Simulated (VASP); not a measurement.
# RbScS2 (P1) in VASP: single point with HF

Aim: the single point of RbScS2 with HF.

Everything below comes from runs of VASP 6.6.1. Logs are shortened: lines on timing, memory, paths and dates and some standing lists are left out, and cuts for length are marked.

## 1. The cell of the first run

The typed cell holds 4 atoms: a = 3.781 Å, b = 3.767 Å, c = 7.724 Å, α = 104.06°, β = 104.15°, γ = 59.60°.

## 2. Single point, HF

Input file POSCAR:

```
RbScS2
1.0
    1.8824770000      3.2790010000      0.0019760000
   -1.8689090000      3.2711680000      0.0044310000
   -0.0093630000     -2.1760920000      7.4109580000
Rb Sc S
1 1 2
Direct
    0.9704227513      0.0077882756      0.0131294678
    0.5048424730      0.4731639197      0.5142621024
    0.2326605634      0.2312487675      0.7105902637
    0.8287992140      0.7719658066      0.3234662391
```

Input file INCAR.step1:

```
SYSTEM = RbScS2
PREC = Accurate
ENCUT = 520
EDIFF = 1E-5
ISMEAR = -1
SIGMA = 0.05
LREAL = .FALSE.
LASPH = .TRUE.
NELM = 100
ALGO = Normal
ISIF = 2
LWAVE = .TRUE.
GGA = PE
NBANDS = 24
```

Input file INCAR.step2:

```
SYSTEM = RbScS2
PREC = Accurate
ENCUT = 520
EDIFF = 1E-6
ISMEAR = -1
SIGMA = 0.05
LREAL = .FALSE.
LASPH = .TRUE.
NELM = 100
ALGO = Normal
ISIF = 2
LWAVE = .FALSE.
LCHARG = .TRUE.
GGA = PE
LHFCALC = .TRUE.
AEXX = 1.0
ALDAC = 0.0
AGGAC = 0.0
PRECFOCK = Normal
LELF = .TRUE.
LVHAR = .TRUE.
ISTART = 1
NBANDS = 24
```

Input file KPOINTS:

```
regular mesh
0
G
  5 5 2
  0 0 0
```

Potentials or basis: VASP PAW PBE potentials, release 64 (Rb_sv, Sc_sv, S).

On the command line:

```bash
$ cat potpaw_PBE.64/Rb_sv/POTCAR potpaw_PBE.64/Sc_sv/POTCAR potpaw_PBE.64/S/POTCAR > POTCAR
$ cp INCAR.step1 INCAR
$ mpirun -np 1 vasp_std > vasp.out
$ cp INCAR.step2 INCAR
$ mpirun -np 1 vasp_std > vasp.out
```

OUTCAR:

```text
SYSTEM = RbScS2
   PREC = Accurate
   ENCUT = 520
   EDIFF = 1E-6
   ISMEAR = -1
   LREAL = .FALSE.
   LASPH = .TRUE.
   NELM = 100
   ISIF = 2
   GGA = PE
   LHFCALC = .TRUE.
   AEXX = 1.0
   PRECFOCK = Normal
   ISTART = 1

 ion  position               nearest neighbor table
   1  0.970  0.008  0.013-   4 2.99   3 3.06   3 3.14   4 3.17   3 3.18   4 3.37   2 4.23   2 4.25
                             2 4.30   2 4.31   2 4.35   2 4.36
   2  0.505  0.473  0.514-   4 2.45   4 2.52   3 2.56   3 2.61   3 2.68   4 2.83   1 4.23   1 4.25
                             1 4.30   1 4.31   1 4.35   1 4.36
   3  0.233  0.231  0.711-   2 2.56   2 2.61   2 2.68   1 3.06   1 3.14   1 3.18
   4  0.829  0.772  0.323-   2 2.45   2 2.52   2 2.83   1 2.99   1 3.17   1 3.37

  LATTYP: Found a triclinic cell.
 ALAT       =     3.7809484416
 B/A-ratio  =     0.9921835854
 C/A-ratio  =     2.2774793306
 COS(alpha) =     0.0009852557
 COS(beta)  =     0.4412197844
 COS(gamma) =     0.4996941534

  Lattice vectors:

 A1 = (  -1.8824770000,  -3.2790010000,  -0.0019760000)
 A2 = (  -3.7513860000,  -0.0078330000,   0.0024550000)
 A3 = (  -0.0042050000,  -4.3740770000,  -7.4173650000)

Analysis of symmetry for initial positions (statically):
=====================================================================
 Subroutine PRICEL returns:
 Original cell was already a primitive cell.

 Routine SETGRP: Setting up the symmetry group for a
 triclinic supercell.

 Subroutine GETGRP returns: Found  1 space group operations
 (whereof  1 operations were pure point group operations)
 out of a pool of  2 trial point group operations.

The static configuration has the point symmetry C_1 .

Analysis of symmetry for dynamics (positions and initial velocities):
=====================================================================
 Subroutine PRICEL returns:
 Original cell was already a primitive cell.

 Routine SETGRP: Setting up the symmetry group for a
 triclinic supercell.

 Subroutine GETGRP returns: Found  1 space group operations
 (whereof  1 operations were pure point group operations)
 out of a pool of  2 trial point group operations.

The dynamic configuration has the point symmetry C_1 .

 Subroutine INISYM returns: Found  1 space group operations
 (whereof  1 operations are pure point group operations),
 and found     1 'primitive' translations

----------------------------------------------------------------------------------------

                                     Primitive cell

  volume of cell :      91.0775

  direct lattice vectors                    reciprocal lattice vectors
     1.882477000  3.279001000  0.001976000     0.266280054  0.152072239  0.044989644
    -1.868909000  3.271168000  0.004431000    -0.266858767  0.153176922  0.044640447
    -0.009363000 -2.176092000  7.410958000     0.000088556 -0.000132132  0.134896635

  length of vectors
     3.780948442  3.767410327  7.723843767     0.309927574  0.310917257  0.134896729

  position of ions in fractional coordinates (direct lattice)
     0.970422751  0.007788276  0.013129468
     0.504842473  0.473163920  0.514262102
     0.232660563  0.231248767  0.710590264
     0.828799214  0.771965807  0.323466239

  ion indices of the primitive-cell ions
   primitive index   ion index
                 1           1
                 2           2
                 3           3
                 4           4

----------------------------------------------------------------------------------------

 KPOINTS: regular mesh

Automatic generation of k-mesh.
 Grid dimensions read from file:
 generate k-points for:    5    5    2

 Generating k-lattice:

  Cartesian coordinates                     Fractional coordinates (reciprocal lattice)
     0.053256011  0.030414448  0.008997929     0.200000000  0.000000000  0.000000000
    -0.053371753  0.030635384  0.008928089    -0.000000000  0.200000000  0.000000000
     0.000044278 -0.000066066  0.067448318     0.000000000  0.000000000  0.500000000

  Length of vectors
     0.061985515  0.062183451  0.067448365

  Shift w.r.t. Gamma in fractional coordinates (k-lattice)
     0.000000000  0.000000000  0.000000000

 Subroutine IBZKPT returns following result:
 ===========================================

 Found     26 irreducible k-points:

 Following reciprocal coordinates:
            Coordinates               Weight
  0.000000  0.000000  0.000000      1.000000
  0.200000  0.000000  0.000000      2.000000
  0.400000 -0.000000  0.000000      2.000000
  0.000000  0.200000  0.000000      2.000000
  0.200000  0.200000  0.000000      2.000000
  0.400000  0.200000  0.000000      2.000000
[... 16 lines left out ...]
  0.200000  0.400000  0.500000      2.000000
  0.400000  0.400000  0.500000      2.000000
 [... further k-points ...]
   k-points           NKPTS =     26   k-points in BZ     NKDIM =     50   number of bands    NBANDS=     24
   number of dos      NEDOS =    301   number of ions     NIONS =      4
   total plane-waves  NPLWV =  47040
   dimension x,y,z NGX =    28 NGY =   28 NGZ =   60
   dimension x,y,z NGXF=    56 NGYF=   56 NGZF=  120
   ions per type =               1   1   2
   NGX,Y,Z   is equivalent  to a cutoff of  12.31, 12.36, 12.91 a.u.
   NGXF,Y,Z  is equivalent  to a cutoff of  24.62, 24.71, 25.83 a.u.
 SYSTEM =  RbScS2
   PREC   = accura    normal or accurate (medium, high low for compatibility)
   ISTART =      1    job   : 0-new  1-cont  2-samecut
   ICHARG =      0    charge: 1-file 2-atom 10-const
   ISPIN  =      1    spin polarized calculation?
   LNONCOLLINEAR =      F non collinear calculations
   LSORBIT =      F    spin-orbit coupling
   LASPH  =      T    aspherical Exc in radial PAW
   ENCUT  =  520.0 eV  38.22 Ry    6.18 a.u.   7.03  7.00 14.36*2*pi/ulx,y,z
   NELM   =    100;   NELMIN=  2; NELMDL=  0     # of ELM steps
   EDIFF  = 0.1E-05   stopping-criterion for ELM
   LREAL  =      F    real-space projection
   EDIFFG = 0.1E-04   stopping-criterion for IOM
   NSW    =      0    number of steps for IOM
   IBRION =     -1    ionic relax: 0-MD 1-quasi-New 2-CG
   NFREE  =      0    steps in history (QN), initial steepest desc. (CG)
   ISIF   =      2    stress and relaxation
   ISYM   =      3    0-nonsym 1-usesym 2-fastsym
   POTIM  = 0.5000    time-step for ionic-motion
   TEBEG  =    0.0;   TEEND  =   0.0 temperature during run
   PSTRESS=    0.0 pullay stress
   NELECT =      32.0000    total number of electrons
   NUPDOWN=      -1.0000    fix difference up-down
   EMIN   =  10.00;   EMAX   =-10.00  energy-range for DOS
   EFERMI =   0.00;   METHOD = LEGACY
   ISMEAR =    -1;   SIGMA  =   0.05  broadening in eV -4-tet -1-fermi 0-gaus
   EFERMI_NEDOS =   21; number of points for ismear=-14 and -15
   IALGO  =     38    algorithm
   IMIX   =      1    mixing-type and parameters
     AMIX     =   0.40;   BMIX     =  1.00
     AMIX_MAG =   1.60;   BMIX_MAG =  1.00
  volume/ion in A,a.u.               =      22.77       153.66
  Fermi-wavevector in a.u.,A,eV,Ry     =   1.155193  2.182997 18.156566  1.334470
  Thomas-Fermi vector in A             =   2.291823
   LORBIT       =      0    0 simple, 1 ext, 2 COOP (PROOUT), +10 PAW based schemes
   GGA     = PE    functional components
   LHFCALC =     T    Hartree Fock is set to
   PRECFOCK=normal    Normal, Fast or Accurate (Low or Medium for compatibility)
   ENCUT4O =  -1.0   cutoff for four orbital integrals eV
   NKREDX  =     1    reduce k-point grid by
   NKREDY  =     1    reduce k-point grid by
   NKREDZ  =     1    reduce k-point grid by
   AEXX    =    1.0000 exact exchange contribution
   HFSCREEN=    0.0000 screening length (either q_TF or 0.3 A-1)
   HFSCREENC=   0.0000 screening length for correlation (either q_TF or 0.3 A-1)
   ENCUTFOCK=  -1.0 apply spherical cutoff to Coloumb kernel
   IVDW    =     0    specifies the selected vdW correction
   LEPSILON=     F    determine dielectric tensor
   LRPA    =     F    only Hartree local field effects (RPA)
 non-spin polarized calculation
  energy-cutoff  :      520.00
  volume of cell :       91.08
 maximum number of plane-waves:      2469
  NGX = 24; NGY = 24; NGZ = 48

 number of electron      32.0000003 magnetization

 Free energy of the ion-electron system (eV)
  ---------------------------------------------------
  ext. energy  EPLUGINS =         0.00000000
  ---------------------------------------------------
  free energy    TOTEN  =       -44.01059222 eV

  energy without entropy =      -44.01059222  energy(sigma->0) =      -44.01059222

 E-fermi :   1.2793     XC(G=0):   0.0000

 val. band max:        0.2662563323   @ k =   0.0000   0.0000   0.0000
 cond. band min:       9.5806148278   @ k =   0.4000  -0.0000   0.5000
 fundamental gap:      9.3143584955
 Fermi energy:         1.2793451396

 k-point     1 :       0.0000    0.0000    0.0000
  band No.  band energies     occupation
      1     -63.7292      2.00000
      2     -36.0309      2.00000
      3     -35.9475      2.00000
      4     -35.9430      2.00000
      5     -33.3087      2.00000
      6     -16.8667      2.00000
[... 16 lines left out ...]
     23      13.5179      0.00000
     24      14.9129      0.00000

 k-point     2 :       0.2000    0.0000    0.0000
  band No.  band energies     occupation
      1     -63.7256      2.00000
      2     -36.0263      2.00000
      3     -35.9953      2.00000
      4     -35.9556      2.00000
      5     -33.2547      2.00000
      6     -16.5164      2.00000
[... 16 lines left out ...]
     23      14.1054      0.00000
     24      15.9372      0.00000

 k-point     3 :       0.4000   -0.0000    0.0000
  band No.  band energies     occupation
      1     -63.7198      2.00000
      2     -36.0928      2.00000
      3     -35.9980      2.00000
      4     -35.9747      2.00000
      5     -33.1658      2.00000
      6     -15.8913      2.00000
[... 16 lines left out ...]
     23      14.7325      0.00000
     24      15.7346      0.00000
[... 514 lines left out ...]
 k-point    23 :       0.2000    0.4000    0.5000
  band No.  band energies     occupation
      1     -63.7215      2.00000
      2     -36.0411      2.00000
      3     -36.0190      2.00000
      4     -35.9785      2.00000
      5     -33.1825      2.00000
      6     -16.1126      2.00000
[... 16 lines left out ...]
     23      14.5367      0.00000
     24      15.8953      0.00000

 k-point    24 :       0.4000    0.4000    0.5000
  band No.  band energies     occupation
      1     -63.7207      2.00000
      2     -36.0735      2.00000
      3     -36.0029      2.00000
      4     -35.9718      2.00000
      5     -33.1679      2.00000
      6     -16.0031      2.00000
[... 16 lines left out ...]
     23      14.8316      0.00000
     24      15.6837      0.00000

 [... further k-points ...]

------------------------ aborting loop because EDIFF is reached ----------------------------------------

  FORCE on cell =-STRESS in cart. coord.  units (eV):
  Direction    XX          YY          ZZ          XY          YZ          ZX
  --------------------------------------------------------------------------------------
  -------------------------------------------------------------------------------------
  Total        6.5207991      5.8334784      6.5602205     -0.0156318      0.6805444      1.0260979
  in kB      114.7096979    102.6187945    115.4031729     -0.2749838     11.9716981     18.0504541
  external PRESSURE =     110.9105551 kB  Pullay stress =       0.0000000 kB

 VOLUME and BASIS-vectors are now :
 -----------------------------------------------------------------------------
  energy-cutoff  :      520.00
  volume of cell :       91.08
      direct lattice vectors                 reciprocal lattice vectors
     1.882477000  3.279001000  0.001976000     0.266280054  0.152072239  0.044989644
    -1.868909000  3.271168000  0.004431000    -0.266858767  0.153176922  0.044640447
    -0.009363000 -2.176092000  7.410958000     0.000088556 -0.000132132  0.134896635

 POSITION                                       TOTAL-FORCE (eV/Angst)
 -----------------------------------------------------------------------------------
      1.81212      3.17892      0.09925         0.211502      0.445966     -0.016990
      0.06124      2.08410      3.81427         0.144812      0.977579      0.652125
     -0.00086     -0.02696      5.26764         0.177225     -0.122824     -0.504524
      0.11443      4.53897      2.40225        -0.533539     -1.300721     -0.130612
 -----------------------------------------------------------------------------------
    total drift:                               -0.000012     -0.001385     -0.000016

  FREE ENERGIE OF THE ION-ELECTRON SYSTEM (eV)
  ---------------------------------------------------
  free  energy   TOTEN  =       -44.0105922164 eV

  energy  without entropy=      -44.0105922163  energy(sigma->0) =      -44.01059222
```

It took 62 min on 1 thread of Intel Xeon 6975P-C (Granite Rapids), shared host; peak memory 0.28 GiB.

What came out:

* Free energy: -44.0106 eV
* Pressure: 11.1 GPa
* Largest force: 1.412 eV/Å
* Band gap on the k mesh: 9.31 eV (least direct gap 10.46 eV)

Forces in eV/Å, atoms in the order of the input:
```
Rb   0.212  0.446 -0.017
Sc   0.145  0.978  0.652
S    0.177 -0.123 -0.505
S   -0.534 -1.301 -0.131
```

Stress tensor (GPa, compression positive):
```
11.47 -0.03  1.81
-0.03 10.26  1.20
 1.81  1.20 11.54
```

Caveat: the k points lie up to 0.42 Å⁻¹ apart; the PAW data sets were made with another functional, which shifts forces and pressure a little; an odd mesh through Γ misses points on the zone boundary, where band edges can lie.
